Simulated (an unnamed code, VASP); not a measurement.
**One calculation of Mg, two programs**

```
CELL_PARAMETERS angstrom
3.05030 0.00000 -0.04575
-1.52515 2.64164 0.02288
-0.04567 0.00000 3.04484
ATOMIC_POSITIONS crystal
Mg 0.00000 0.00000 0.00000
```

Change from the starting cell: strain -0.0300 x Voigt [0, 0, 0, 0, 1, 0], atoms carried along.

Alike in both runs: task single point; functional PBE; k mesh 18 × 18 × 16; occupations gaussian, width 0.15 eV; no spin polarisation.

|  | VASP | unnamed code |
| --- | --- | --- |
| version | VASP 6.6.1 | unnamed code |
| potentials or method | VASP PAW PBE potentials, release 64 (Mg) | scalar-relativistic, plane waves, PAW |
| plane-wave cutoff (eV) | 520 | 420 |
| valence electrons in the cell | 2 | 10 |

|  | VASP | unnamed code | unnamed code less VASP |
| --- | --- | --- | --- |
| gap on the k mesh at the Fermi level (eV) | none | none | - |
| pressure (GPa) | 1.2 | 1.3 | +0.08 |
| traceless stress, the component that is largest in VASP (GPa) | -0.38 | -0.40 | -0.016 |

A gap of «none» marks a metal or a gap that the smearing closes. With one functional, cell and mesh, what is left measures potentials, basis and numerics. VASP's potentials hold 2 valence electrons a cell and the unnamed code's 10, so a difference there can come from the potentials and not from the codes.
